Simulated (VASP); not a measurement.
# GaN (P6_3mc) in VASP: further runs, part 2 of 2

VASP 6.6.1. Earlier steps stand in the parts before.

## Step 3: Relaxation of shape and atoms at fixed volume, PBE (11.05 Å³/atom)

This run uses another cell than the first one, of 11.05 Å³/atom.

The input, INCAR:

```
ALGO = Normal
EDIFF = 1E-7
EDIFFG = -0.01
ENCUT = 600
GGA = PE
GGA_COMPAT = False
IBRION = 2
ISIF = 4
ISMEAR = 0
LASPH = True
LCHARG = False
LREAL = False
LWAVE = False
NELM = 120
NELMIN = 4
NSW = 50
PREC = Accurate
SIGMA = 0.02
```

The input, KPOINTS:

```
k-points
0
Gamma
  15 15 8
```

The input, POSCAR:

```
GaN
1.0
    3.1527377808      0.0000000000      0.0000000000
   -1.5763688904      2.7303510097      0.0000000000
    0.0000000000      0.0000000000      5.1360046530
Ga N
2 2
Direct
    0.3333333333      0.6666666667     -0.0008688321
    0.6666666667      0.3333333333      0.4991311679
    0.3333333333      0.6666666667      0.3758688321
    0.6666666667      0.3333333333      0.8758688321
```

Potentials or basis: VASP PAW PBE potentials, release 64 (Ga_d, N).

Run with:

```console
> cat potpaw_PBE.64/Ga_d/POTCAR potpaw_PBE.64/N/POTCAR > POTCAR
> mpirun -np 1 vasp_std > vasp.out
```

OUTCAR:

```text
EDIFF = 1E-7
   EDIFFG = -0.01
   ENCUT = 600
   GGA = PE
   IBRION = 2
   ISIF = 4
   ISMEAR = 0
   LASPH = True
   LREAL = False
   NELM = 120
   NELMIN = 4
   NSW = 50
   PREC = Accurate

 ion  position               nearest neighbor table
   1  0.333  0.667  0.999-   4 1.93   4 1.93   4 1.93   3 1.93
   2  0.667  0.333  0.499-   3 1.93   3 1.93   3 1.93   4 1.93
   3  0.333  0.667  0.376-   2 1.93   2 1.93   2 1.93   1 1.93
   4  0.667  0.333  0.876-   1 1.93   1 1.93   1 1.93   2 1.93

  LATTYP: Found a hexagonal cell.
 ALAT       =     3.1527377808
 C/A-ratio  =     1.6290617901

  Lattice vectors:

 A1 = (   3.1527377808,   0.0000000000,   0.0000000000)
 A2 = (  -1.5763688904,   2.7303510097,   0.0000000000)
 A3 = (   0.0000000000,   0.0000000000,   5.1360046530)

Analysis of symmetry for initial positions (statically):
=====================================================================
 Subroutine PRICEL returns:
 Original cell was already a primitive cell.

 Routine SETGRP: Setting up the symmetry group for a
 hexagonal supercell.

 Subroutine GETGRP returns: Found 12 space group operations
 (whereof  6 operations were pure point group operations)
 out of a pool of 24 trial point group operations.

The static configuration has the point symmetry C_3v.
 The point group associated with its full space group is C_6v.

Analysis of symmetry for dynamics (positions and initial velocities):
=====================================================================
 Subroutine PRICEL returns:
 Original cell was already a primitive cell.

 Routine SETGRP: Setting up the symmetry group for a
 hexagonal supercell.

 Subroutine GETGRP returns: Found 12 space group operations
 (whereof  6 operations were pure point group operations)
 out of a pool of 24 trial point group operations.

The dynamic configuration has the point symmetry C_3v.
 The point group associated with its full space group is C_6v.

 Subroutine INISYM returns: Found 12 space group operations
 (whereof  6 operations are pure point group operations),
 and found     1 'primitive' translations

----------------------------------------------------------------------------------------

                                     Primitive cell

  volume of cell :      44.2111

  direct lattice vectors                    reciprocal lattice vectors
     3.152737781  0.000000000  0.000000000     0.317184641  0.183126638  0.000000000
    -1.576368890  2.730351010  0.000000000     0.000000000  0.366253275  0.000000000
     0.000000000  0.000000000  5.136004653     0.000000000  0.000000000  0.194703873

  length of vectors
     3.152737781  3.152737781  5.136004653     0.366253275  0.366253275  0.194703873

  position of ions in fractional coordinates (direct lattice)
     0.333333333  0.666666667  0.999131168
[... 115 lines left out ...]
 Gauss-broadening in eV      SIGMA  =   0.02
  energy-cutoff  :      600.00
  volume of cell :       44.21
 maximum number of plane-waves:      1496
 NGX is ok and might be reduce to    28

--------------------------------------- Ionic step        1  -------------------------------------------

 number of electron      35.9999990 magnetization

 Free energy of the ion-electron system (eV)
  ---------------------------------------------------
  ext. energy  EPLUGINS =         0.00000000
  ---------------------------------------------------
  free energy    TOTEN  =       -24.22664729 eV

  energy without entropy =      -24.22664729  energy(sigma->0) =      -24.22664729

------------------------ aborting loop because EDIFF is reached ----------------------------------------

  FORCE on cell =-STRESS in cart. coord.  units (eV):
  Direction    XX          YY          ZZ          XY          YZ          ZX
  --------------------------------------------------------------------------------------
  -------------------------------------------------------------------------------------
  Total        3.3333603      3.3333603      3.3229534      0.0000000      0.0000000      0.0000000
  in kB      120.7983776    120.7983776    120.4212373      0.0000000      0.0000000      0.0000000
  external PRESSURE =     120.6726641 kB  Pullay stress =       0.0000000 kB

 VOLUME and BASIS-vectors are now :
 -----------------------------------------------------------------------------
  energy-cutoff  :      600.00
  volume of cell :       44.21
      direct lattice vectors                 reciprocal lattice vectors
     3.152737781  0.000000000  0.000000000     0.317184641  0.183126638  0.000000000
    -1.576368890  2.730351010  0.000000000     0.000000000  0.366253275  0.000000000
     0.000000000  0.000000000  5.136004653     0.000000000  0.000000000  0.194703873

 POSITION                                       TOTAL-FORCE (eV/Angst)
 -----------------------------------------------------------------------------------
     -0.00000      1.82023      5.13154         0.000000     -0.000000      0.012283
      1.57637      0.91012      2.56354        -0.000000      0.000000      0.012283
     -0.00000      1.82023      1.93046        -0.000000     -0.000000     -0.012283
      1.57637      0.91012      4.49847         0.000000      0.000000     -0.012283
 -----------------------------------------------------------------------------------
    total drift:                               -0.000000     -0.000000     -0.000551

  FREE ENERGIE OF THE ION-ELECTRON SYSTEM (eV)
  ---------------------------------------------------
  free  energy   TOTEN  =       -24.2266472948 eV

  energy  without entropy=      -24.2266472948  energy(sigma->0) =      -24.22664729

--------------------------------------- Ionic step        2  -------------------------------------------

 number of electron      35.9999990 magnetization

 Free energy of the ion-electron system (eV)
  ---------------------------------------------------
  ext. energy  EPLUGINS =         0.00000000
  ---------------------------------------------------
  free energy    TOTEN  =       -24.22665495 eV

  energy without entropy =      -24.22665495  energy(sigma->0) =      -24.22665495

 E-fermi :   5.8017     XC(G=0): -11.8468

 val. band max:        5.6836591107   @ k =   0.0000   0.0000   0.0000
 cond. band min:       7.8145490058   @ k =   0.0000   0.0000   0.0000
 fundamental gap:      2.1308898951
 Fermi energy:         5.8016909941

 k-point     1 :       0.0000    0.0000    0.0000
  band No.  band energies     occupation
      1     -10.5849      2.00000
      2      -9.5554      2.00000
      3      -7.7861      2.00000
      4      -7.7692      2.00000
      5      -7.7692      2.00000
      6      -7.7012      2.00000
[... 589 lines left out ...]
     21      12.9576      0.00000
     22      14.3122      0.00000

 [... further k-points ...]

------------------------ aborting loop because EDIFF is reached ----------------------------------------

  FORCE on cell =-STRESS in cart. coord.  units (eV):
  Direction    XX          YY          ZZ          XY          YZ          ZX
  --------------------------------------------------------------------------------------
  -------------------------------------------------------------------------------------
  Total        3.3118714      3.3118714      3.3602616      0.0000000      0.0000000      0.0000000
  in kB      120.0196373    120.0196373    121.7732572      0.0000000      0.0000000      0.0000000
  external PRESSURE =     120.6041772 kB  Pullay stress =       0.0000000 kB

 VOLUME and BASIS-vectors are now :
 -----------------------------------------------------------------------------
  energy-cutoff  :      600.00
  volume of cell :       44.21
      direct lattice vectors                 reciprocal lattice vectors
     3.152869692  0.000000000  0.000000000     0.317171370  0.183118976  0.000000000
    -1.576434846  2.730465248 -0.000000000     0.000000000  0.366237952  0.000000000
    -0.000000000  0.000000000  5.135574899    -0.000000000 -0.000000000  0.194720167

 POSITION                                       TOTAL-FORCE (eV/Angst)
 -----------------------------------------------------------------------------------
     -0.00000      1.82031      5.13171         0.000000      0.000000     -0.004585
      1.57643      0.91016      2.56392         0.000000      0.000000     -0.004585
     -0.00000      1.82031      1.92971        -0.000000     -0.000000      0.004585
      1.57643      0.91016      4.49750        -0.000000      0.000000      0.004585
 -----------------------------------------------------------------------------------
    total drift:                               -0.000000     -0.000000     -0.000447

  FREE ENERGIE OF THE ION-ELECTRON SYSTEM (eV)
  ---------------------------------------------------
  free  energy   TOTEN  =       -24.2266549478 eV

  energy  without entropy=      -24.2266549478  energy(sigma->0) =      -24.22665495

 reached required accuracy - stopping structural energy minimisation
```

Wall time 5.1 min (1 thread of Oxide Virtual Turin-like, shared host); peak memory 0.25 GiB.

What came out:

```
Free energy                  : -24.2267 eV
Energy gained by relaxing    : 0.0 meV/atom
Ionic steps                  : 2
Pressure after relaxing      : 12.1 GPa
Largest force after relaxing : 0.005 eV/Å
Band gap on the k mesh       : 2.13 eV
```

Forces on the atoms (eV/Å):
```
Ga   0.000  0.000 -0.005
Ga   0.000  0.000 -0.005
N    0.000  0.000  0.005
N    0.000  0.000  0.005
```

Final structure:
```yaml
crystal:
  lattice:
    - [3.15287, 0.00000, 0.00000]
    - [-1.57643, 2.73047, 0.00000]
    - [0.00000, 0.00000, 5.13557]
  atoms:
    - { symbol: Ga, position: [0.33333, 0.66667, 0.99925] }
    - { symbol: Ga, position: [0.66667, 0.33333, 0.49925] }
    - { symbol: N, position: [0.33333, 0.66667, 0.37575] }
    - { symbol: N, position: [0.66667, 0.33333, 0.87575] }
```

Levels at points of the mesh, in eV from the valence-band top:
```
           k point  band 16  band 17  band 18  band 19  band 20  band 21
(0.00, 0.00, 0.00)    -0.05     0.00     0.00     2.13     4.47     9.38
(0.00, 0.00, 0.50)    -0.55    -0.55    -0.55     4.46     4.46     8.64
```

A k mesh can miss the band edges.
